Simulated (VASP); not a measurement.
The system is CuI.

```
CELL_PARAMETERS angstrom
0.00000 3.03150 3.03150
3.03150 0.00000 3.03150
3.03150 3.03150 0.00000
ATOMIC_POSITIONS crystal
I 0.00000 0.00000 0.00000
Cu 0.75000 0.75000 0.75000
```

* Program: VASP 6.6.1
* Task: relaxation of cell and atoms
* Functional: RPBE
* Potentials or basis: VASP PAW PBE potentials, release 64 (I, Cu)
* Cutoff: 600 eV
* k mesh: 8 × 8 × 8
* Occupations: fermi-dirac, width 0.05 eV
* Spin: no spin polarisation

At the start: pressure 2.3 GPa; volume 27.86 Å³/atom.

How do energy, volume and symmetry change on relaxing?

Over 4 steps the energy falls by 13.1 meV/atom and the volume is 29.76 Å³/atom (+6.8 %); space group F-43m (No. 216, to 0.1 Å) before and after.

Step by step:
| step | energy change (eV) | largest force (eV/Å) | pressure (GPa) | volume (Å³) |
| --- | --- | --- | --- | --- |
| 1 | 0.0000 | 0.0000 | 2.31 | 55.72 |
| 2 | -0.0259 | 0.0000 | 0.31 | 59.03 |
| 3 | -0.0261 | 0.0000 | -0.09 | 59.68 |
| 4 | -0.0262 | 0.0000 | -0.02 | 59.52 |

Final structure:
```cif
data_structure
_symmetry_space_group_name_H-M 'P 1'
_symmetry_Int_Tables_number 1
_cell_length_a 4.3827
_cell_length_b 4.3827
_cell_length_c 4.3827
_cell_angle_alpha 60.000
_cell_angle_beta 60.000
_cell_angle_gamma 60.000
_cell_volume 59.52
loop_
_atom_site_label
_atom_site_type_symbol
_atom_site_fract_x
_atom_site_fract_y
_atom_site_fract_z
_atom_site_occupancy
I1 I 0.00000 0.00000 0.00000 1
Cu1 Cu 0.75000 0.75000 0.75000 1
```

Caveat: the PAW data sets were made with another functional, which shifts forces and pressure a little.

Time and hardware: the RPBE cell relaxation behind this (2 atoms in its input) took 66 s (wall time) on one MPI rank of Intel Xeon Platinum 8488C (Sapphire Rapids). Launch command: `mpirun -np 1 vasp_std > vasp.out`. The host was shared with other jobs, which can slow a run.
